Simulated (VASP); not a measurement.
Here is a VASP 6.6.1 calculation.

INCAR

```
ALGO = Normal
DIPOL = 0.5 0.5 0.423
EDIFF = 1E-6
ENCUT = 400
GGA = PE
GGA_COMPAT = False
IDIPOL = 3
ISIF = 2
ISMEAR = 0
IVDW = 12
LASPH = True
LCHARG = False
LDIPOL = True
LREAL = False
LWAVE = False
NBANDS = 46
NELM = 120
NELMDL = -8
PREC = Accurate
SIGMA = 0.04
```

File KPOINTS:

```
k-points
0
Gamma
  6 6 1
```

POSCAR

```
ZrS2
1.0
    0.0000000287      6.3192973202      0.0000000000
   -5.4726720277     -3.1596486353      0.0000000000
    0.0000000000      0.0000000000     21.1000000000
S Zr
6 3
Direct
    0.6666670000      0.6666670000      0.3541276362
    0.3342819706      1.0006298933      0.3541274486
    1.0003390308      0.3343158032      0.3541283215
    0.3330577906      0.3335128118      0.4924429774
    1.0007967540      0.6679324371      0.4924524914
    0.6674493482      1.0001749662      0.4924416758
    0.3337596260      0.6672007833      0.4233515911
    0.0004274127      0.0005365914      0.4229994641
    0.6671009299      0.3338720720      0.4230618612
```

Potentials or basis: VASP PAW PBE potentials, release 64 (S, Zr_sv).

Run with:

```console
$ cat potpaw_PBE.64/S/POTCAR potpaw_PBE.64/Zr_sv/POTCAR > POTCAR
$ mpirun -np 1 vasp_std > vasp.out
```

(1) Predict the dispersion energy per atom.

(2) Estimate the band gap on the k mesh.

(3) What does it give for the largest force?

Answers

(1) -0.246 eV.

(2) 1.10 eV.

(3) 0.077 eV/Å.

Time and hardware: the PBE+D3(BJ) single point behind this (9 atoms in its input) needed 19 min on one MPI rank of Intel Xeon 8259CL. The host was shared with other jobs, which can slow a run.
